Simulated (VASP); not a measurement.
# Bi2Se3 (R-3m) in VASP: notebook

Bi2Se3 is run at these levels: PBEsol; tasks: single point.

Program: VASP 6.6.1. These are calculated values, not measurements. Logs are shortened: lines on timing, memory, paths and dates and some standing lists are left out, and cuts for length are marked.

### Step 1. The cell of the first run

It takes space group R-3m (No. 166, trigonal). Conventional cell: a = 4.131 Å, b = 4.131 Å, c = 28.602 Å, α = 90.00°, β = 90.00°, γ = 120.00°. Within 3.8 Å of Bi (site symmetry 3m) lie 6 Se at 2.85 to 3.06 Å. Se (site symmetry -3m) has 6 Bi at 3.06 Å within 4.0 Å. Within 3.8 Å of Se (site symmetry 3m) lie 3 Bi at 2.85 Å and 3 Se at 3.51 Å.

### Step 2. Single point, PBEsol

INCAR

```
SYSTEM = Bi2Se3
  PREC = Accurate
  ENCUT = 520
  EDIFF = 1E-6
  ISMEAR = 0
  SIGMA = 0.01
  LREAL = .FALSE.
  LASPH = .TRUE.
  NELM = 100
  ALGO = Normal
  ISIF = 2
  LWAVE = .FALSE.
  LCHARG = .TRUE.
  GGA = PS
  LELF = .TRUE.
  LVHAR = .TRUE.
  NBANDS = 32
```

KPOINTS

```
Automatic mesh
0
G
  12 12 12
  0 0 0
```

POSCAR

```
Bi2Se3
1.0
    2.0654935333      1.1925132458      9.5341467922
   -2.0654935333      1.1925132458      9.5341467922
    0.0000000000     -2.3850264966      9.5341467916
Bi Se
2 3
Direct
    0.4002069196      0.4002069196      0.4002069196
    0.5997930804      0.5997930804      0.5997930804
    0.0000000000      0.0000000000      0.0000000000
    0.2116883625      0.2116883625      0.2116883625
    0.7883116375      0.7883116375      0.7883116375
```

Potentials or basis: VASP PAW PBE potentials, release 64 (Bi_d, Se).

Started as:

```sh
> cat potpaw_PBE.64/Bi_d/POTCAR potpaw_PBE.64/Se/POTCAR > POTCAR
> mpirun -np 1 vasp_std > vasp.out
```

OUTCAR:

```text
SYSTEM = Bi2Se3
   PREC = Accurate
   ENCUT = 520
   EDIFF = 1E-6
   ISMEAR = 0
   LREAL = .FALSE.
   LASPH = .TRUE.
   NELM = 100
   ISIF = 2
   GGA = PS

 ion  position               nearest neighbor table
   1  0.400  0.400  0.400-   5 2.85   5 2.85   5 2.85   3 3.06   3 3.06   3 3.06
   2  0.600  0.600  0.600-   4 2.85   4 2.85   4 2.85   3 3.06   3 3.06   3 3.06
   3  0.000  0.000  0.000-   2 3.06   1 3.06   2 3.06   2 3.06   1 3.06   1 3.06
   4  0.212  0.212  0.212-   2 2.85   2 2.85   2 2.85
   5  0.788  0.788  0.788-   1 2.85   1 2.85   1 2.85

  LATTYP: Found a trigonal (rhomboedric) cell.
 ALAT       =     9.8279350035
 COS(alpha) =     0.9116608688

  Lattice vectors:

 A1 = (   2.0654935333,   1.1925132458,   9.5341467922)
 A2 = (  -2.0654935333,   1.1925132458,   9.5341467922)
 A3 = (   0.0000000000,  -2.3850264966,   9.5341467916)

Analysis of symmetry for initial positions (statically):
=====================================================================
 Subroutine PRICEL returns:
 Original cell was already a primitive cell.

 Routine SETGRP: Setting up the symmetry group for a
 trigonal (rhombohedral) supercell.

 Subroutine GETGRP returns: Found 12 space group operations
 (whereof 12 operations were pure point group operations)
 out of a pool of 12 trial point group operations.

The static configuration has the point symmetry D_3d.

Analysis of symmetry for dynamics (positions and initial velocities):
=====================================================================
 Subroutine PRICEL returns:
 Original cell was already a primitive cell.

 Routine SETGRP: Setting up the symmetry group for a
 trigonal (rhombohedral) supercell.

 Subroutine GETGRP returns: Found 12 space group operations
 (whereof 12 operations were pure point group operations)
 out of a pool of 12 trial point group operations.

The dynamic configuration has the point symmetry D_3d.

 Subroutine INISYM returns: Found 12 space group operations
 (whereof 12 operations are pure point group operations),
 and found     1 'primitive' translations

----------------------------------------------------------------------------------------

                                     Primitive cell

  volume of cell :     140.9030

  direct lattice vectors                    reciprocal lattice vectors
     2.065493533  1.192513246  9.534146792     0.242072895  0.139760851  0.034962052
    -2.065493533  1.192513246  9.534146792    -0.242072895  0.139760851  0.034962052
     0.000000000 -2.385026497  9.534146792     0.000000000 -0.279521703  0.034962052

  length of vectors
     9.827935003  9.827935003  9.827935004     0.281699711  0.281699711  0.281699711

  position of ions in fractional coordinates (direct lattice)
     0.400206920  0.400206920  0.400206920
     0.599793080  0.599793080  0.599793080
     0.000000000  0.000000000  0.000000000
     0.211688362  0.211688362  0.211688362
     0.788311638  0.788311638  0.788311638

  ion indices of the primitive-cell ions
   primitive index   ion index
                 1           1
                 2           2
                 3           3
                 4           4
                 5           5

----------------------------------------------------------------------------------------

 KPOINTS: Automatic mesh

Automatic generation of k-mesh.
 Grid dimensions read from file:
 generate k-points for:   12   12   12

 Generating k-lattice:

  Cartesian coordinates                     Fractional coordinates (reciprocal lattice)
     0.020172741  0.011646738  0.002913504     0.083333333 -0.000000000  0.000000000
    -0.020172741  0.011646738  0.002913504    -0.000000000  0.083333333  0.000000000
     0.000000000 -0.023293475  0.002913504     0.000000000  0.000000000  0.083333333

  Length of vectors
     0.023474976  0.023474976  0.023474976

  Shift w.r.t. Gamma in fractional coordinates (k-lattice)
     0.000000000  0.000000000  0.000000000

 Subroutine IBZKPT returns following result:
 ===========================================

 Found    189 irreducible k-points:

 Following reciprocal coordinates:
            Coordinates               Weight
  0.000000  0.000000  0.000000      1.000000
  0.083333  0.000000 -0.000000      6.000000
  0.166667  0.000000 -0.000000      6.000000
  0.250000  0.000000  0.000000      6.000000
  0.333333  0.000000  0.000000      6.000000
  0.416667  0.000000  0.000000      6.000000
[... 16 lines left out ...]
  0.500000  0.166667  0.000000     12.000000
 -0.416667  0.166667  0.000000     12.000000
 [... further k-points ...]
   k-points           NKPTS =    189   k-points in BZ     NKDIM =    189   number of bands    NBANDS=     32
   number of dos      NEDOS =    301   number of ions     NIONS =      5
   total plane-waves  NPLWV = 512000
   dimension x,y,z NGX =    80 NGY =   80 NGZ =   80
   dimension x,y,z NGXF=   160 NGYF=  160 NGZF=  160
   ions per type =               2   3
   NGX,Y,Z   is equivalent  to a cutoff of  13.53, 13.53, 13.53 a.u.
   NGXF,Y,Z  is equivalent  to a cutoff of  27.07, 27.07, 27.07 a.u.
 SYSTEM =  Bi2Se3
   PREC   = accura    normal or accurate (medium, high low for compatibility)
   ISTART =      0    job   : 0-new  1-cont  2-samecut
   ICHARG =      2    charge: 1-file 2-atom 10-const
   ISPIN  =      1    spin polarized calculation?
   LNONCOLLINEAR =      F non collinear calculations
   LSORBIT =      F    spin-orbit coupling
   LASPH  =      T    aspherical Exc in radial PAW
   ENCUT  =  520.0 eV  38.22 Ry    6.18 a.u.  18.27 18.27 18.27*2*pi/ulx,y,z
   NELM   =    100;   NELMIN=  2; NELMDL= -5     # of ELM steps
   EDIFF  = 0.1E-05   stopping-criterion for ELM
   LREAL  =      F    real-space projection
   EDIFFG = 0.1E-04   stopping-criterion for IOM
   NSW    =      0    number of steps for IOM
   IBRION =     -1    ionic relax: 0-MD 1-quasi-New 2-CG
   NFREE  =      0    steps in history (QN), initial steepest desc. (CG)
   ISIF   =      2    stress and relaxation
   ISYM   =      2    0-nonsym 1-usesym 2-fastsym
   POTIM  = 0.5000    time-step for ionic-motion
   TEBEG  =    0.0;   TEEND  =   0.0 temperature during run
   PSTRESS=    0.0 pullay stress
   NELECT =      48.0000    total number of electrons
   NUPDOWN=      -1.0000    fix difference up-down
   EMIN   =  10.00;   EMAX   =-10.00  energy-range for DOS
   EFERMI =   0.00;   METHOD = LEGACY
   ISMEAR =     0;   SIGMA  =   0.01  broadening in eV -4-tet -1-fermi 0-gaus
   EFERMI_NEDOS =   21; number of points for ismear=-14 and -15
   IALGO  =     38    algorithm
   IMIX   =      4    mixing-type and parameters
     AMIX     =   0.40;   BMIX     =  1.00
     AMIX_MAG =   1.60;   BMIX_MAG =  1.00
  volume/ion in A,a.u.               =      28.18       190.17
  Fermi-wavevector in a.u.,A,eV,Ry     =   1.143357  2.160631 17.786424  1.307265
  Thomas-Fermi vector in A             =   2.280052
   LORBIT       =      0    0 simple, 1 ext, 2 COOP (PROOUT), +10 PAW based schemes
   GGA     = PS    functional components
   LHFCALC =     F    Hartree Fock is set to
   AEXX    =    0.0000 exact exchange contribution
   IVDW    =     0    specifies the selected vdW correction
   LEPSILON=     F    determine dielectric tensor
   LRPA    =     F    only Hartree local field effects (RPA)
 non-spin polarized calculation
 Gauss-broadening in eV      SIGMA  =   0.01
  energy-cutoff  :      520.00
  volume of cell :      140.90
 maximum number of plane-waves:      3839
 NGX is ok and might be reduce to    80
   NGX = 37   NGY = 37   NGZ = 37

 number of electron      48.0000004 magnetization

 Free energy of the ion-electron system (eV)
  ---------------------------------------------------
  ext. energy  EPLUGINS =         0.00000000
  ---------------------------------------------------
  free energy    TOTEN  =       -22.05096487 eV

  energy without entropy =      -22.05096487  energy(sigma->0) =      -22.05096487

 E-fermi :   4.9953     XC(G=0):  -9.7133

 val. band max:        4.9227626833   @ k =   0.0000   0.0000   0.0000
 cond. band min:       5.0404398554   @ k =   0.0000   0.0000   0.0000
 fundamental gap:      0.1176771721
 Fermi energy:         4.9953489636

 k-point     1 :       0.0000    0.0000    0.0000
  band No.  band energies     occupation
      1     -18.1296      2.00000
      2     -18.1296      2.00000
      3     -18.1274      2.00000
      4     -18.1274      2.00000
      5     -18.1199      2.00000
      6     -18.1171      2.00000
[... 24 lines left out ...]
     31      10.6519      0.00000
     32      11.8176      0.00000

 k-point     2 :       0.0833    0.0000   -0.0000
  band No.  band energies     occupation
      1     -18.1306      2.00000
      2     -18.1283      2.00000
      3     -18.1278      2.00000
      4     -18.1257      2.00000
      5     -18.1188      2.00000
      6     -18.1161      2.00000
[... 24 lines left out ...]
     31      10.5586      0.00000
     32      10.9993      0.00000

 k-point     3 :       0.1667    0.0000   -0.0000
  band No.  band energies     occupation
      1     -18.1340      2.00000
      2     -18.1310      2.00000
      3     -18.1234      2.00000
      4     -18.1213      2.00000
      5     -18.1162      2.00000
      6     -18.1136      2.00000
[... 24 lines left out ...]
     31       9.8900      0.00000
     32      10.8119      0.00000

 k-point     4 :       0.2500    0.0000    0.0000
  band No.  band energies     occupation
      1     -18.1393      2.00000
      2     -18.1354      2.00000
      3     -18.1188      2.00000
      4     -18.1175      2.00000
      5     -18.1165      2.00000
      6     -18.1126      2.00000
[... 654 lines left out ...]
     31       9.8321      0.00000
     32      10.6062      0.00000

 k-point    23 :       0.5000    0.1667    0.0000
  band No.  band energies     occupation
      1     -18.1440      2.00000
      2     -18.1392      2.00000
      3     -18.1220      2.00000
      4     -18.1182      2.00000
      5     -18.1161      2.00000
      6     -18.1140      2.00000
[... 24 lines left out ...]
     31       9.8054      0.00000
     32      10.6880      0.00000

 k-point    24 :      -0.4167    0.1667    0.0000
  band No.  band energies     occupation
      1     -18.1451      2.00000
      2     -18.1399      2.00000
      3     -18.1225      2.00000
      4     -18.1186      2.00000
      5     -18.1160      2.00000
      6     -18.1143      2.00000
[... 24 lines left out ...]
     31       9.6928      0.00000
     32      10.7340      0.00000

 [... further k-points ...]
[... 5 lines left out ...]
  --------------------------------------------------------------------------------------
  -------------------------------------------------------------------------------------
  Total        0.0465627      0.0465627      0.0773657     -0.0000000     -0.0000000      0.0000000
  in kB        0.5294548      0.5294548      0.8797086     -0.0000000     -0.0000000      0.0000000
  external PRESSURE =       0.6462061 kB  Pullay stress =       0.0000000 kB

 VOLUME and BASIS-vectors are now :
 -----------------------------------------------------------------------------
  energy-cutoff  :      520.00
  volume of cell :      140.90
      direct lattice vectors                 reciprocal lattice vectors
     2.065493533  1.192513246  9.534146792     0.242072895  0.139760851  0.034962052
    -2.065493533  1.192513246  9.534146792    -0.242072895  0.139760851  0.034962052
     0.000000000 -2.385026497  9.534146792     0.000000000 -0.279521703  0.034962052

 POSITION                                       TOTAL-FORCE (eV/Angst)
 -----------------------------------------------------------------------------------
      0.00000     -0.00000     11.44689        -0.000000      0.000000     -0.007456
      0.00000     -0.00000     17.15555        -0.000000     -0.000000      0.007456
      0.00000      0.00000      0.00000         0.000000      0.000000     -0.000000
      0.00000     -0.00000      6.05480        -0.000000      0.000000     -0.020208
      0.00000     -0.00000     22.54764        -0.000000     -0.000000      0.020208
 -----------------------------------------------------------------------------------
    total drift:                                0.000000      0.000000     -0.000000

  FREE ENERGIE OF THE ION-ELECTRON SYSTEM (eV)
  ---------------------------------------------------
  free  energy   TOTEN  =       -22.0509648707 eV

  energy  without entropy=      -22.0509648707  energy(sigma->0) =      -22.05096487
```

Run time: 50 min. Hardware: 1 thread of AMD EPYC 9R45 (Zen 5), shared host; peak memory 1.4 GiB.

What came out:

```yaml
Free_energy: -22.0510 eV
Pressure: 0.1 GPa
Largest_force: 0.020 eV/Å
Band_gap_on_the_k_mesh: 0.12 eV, direct
```

Forces on the atoms (eV/Å):
```
Bi   0.000  0.000 -0.007
Bi   0.000  0.000  0.007
Se   0.000  0.000  0.000
Se   0.000  0.000 -0.020
Se   0.000  0.000  0.020
```

Caveat: the PAW data sets were made with another functional, which shifts forces and pressure a little; spin-orbit coupling is left out, which moves the levels of the heavy elements. A k mesh can miss the band edges.

### Step 3. Single point, PBEsol

INCAR

```
  ALGO = Normal
  EDIFF = 1E-7
  ENCUT = 520
  GGA = PS
  ISIF = 2
  ISMEAR = 0
  LASPH = True
  LCHARG = False
  LREAL = False
  LWAVE = False
  NBANDS = 32
  NELM = 100
  PREC = Accurate
  SIGMA = 0.01
```

KPOINTS

```
k-points
0
Gamma
  12 12 12
```

POSCAR is that of step 2.

Potentials or basis: VASP PAW PBE potentials, release 64 (Bi_d, Se).

Started as:

```sh
> cat potpaw_PBE.64/Bi_d/POTCAR potpaw_PBE.64/Se/POTCAR > POTCAR
> mpirun -np 1 vasp_std > vasp.out
```

It took 54 min on 1 thread of AMD EPYC 9R45 (Zen 5), shared host; peak memory 1.4 GiB.

It converged, with:

```yaml
Free_energy: -22.0510 eV
Pressure: 0.1 GPa
Largest_force: 0.020 eV/Å
Band_gap_on_the_k_mesh: 0.12 eV, direct
```

Forces in eV/Å, atoms in the order of the input:
```
Bi   0.000  0.000 -0.008
Bi   0.000  0.000  0.008
Se   0.000  0.000  0.000
Se   0.000  0.000 -0.020
Se   0.000  0.000  0.020
```

Levels at points of the mesh, in eV from the valence-band top:
| k point | band 20 | band 21 | band 22 | band 23 | band 24 | band 25 | band 26 | band 27 | band 28 | band 29 |
| --- | --- | --- | --- | --- | --- | --- | --- | --- | --- | --- |
| (0.00, 0.00, 0.00) | -1.85 | -1.85 | -1.23 | -1.23 | 0.00 | 0.12 | 1.33 | 1.33 | 2.08 | 2.70 |
| (0.50, 0.00, 0.00) | -3.06 | -3.02 | -2.23 | -1.26 | -0.58 | 0.76 | 1.84 | 2.93 | 3.09 | 3.91 |
| (0.50, 0.50, 0.00) | -2.58 | -1.96 | -1.93 | -1.70 | -1.04 | 1.26 | 1.89 | 2.53 | 2.97 | 3.50 |
| (0.50, 0.50, 0.50) | -1.61 | -1.57 | -1.43 | -1.43 | -0.52 | 0.60 | 1.64 | 1.64 | 2.00 | 2.36 |

Caveat: the PAW data sets were made with another functional, which shifts forces and pressure a little; spin-orbit coupling is left out, which moves the levels of the heavy elements. A k mesh can miss the band edges.
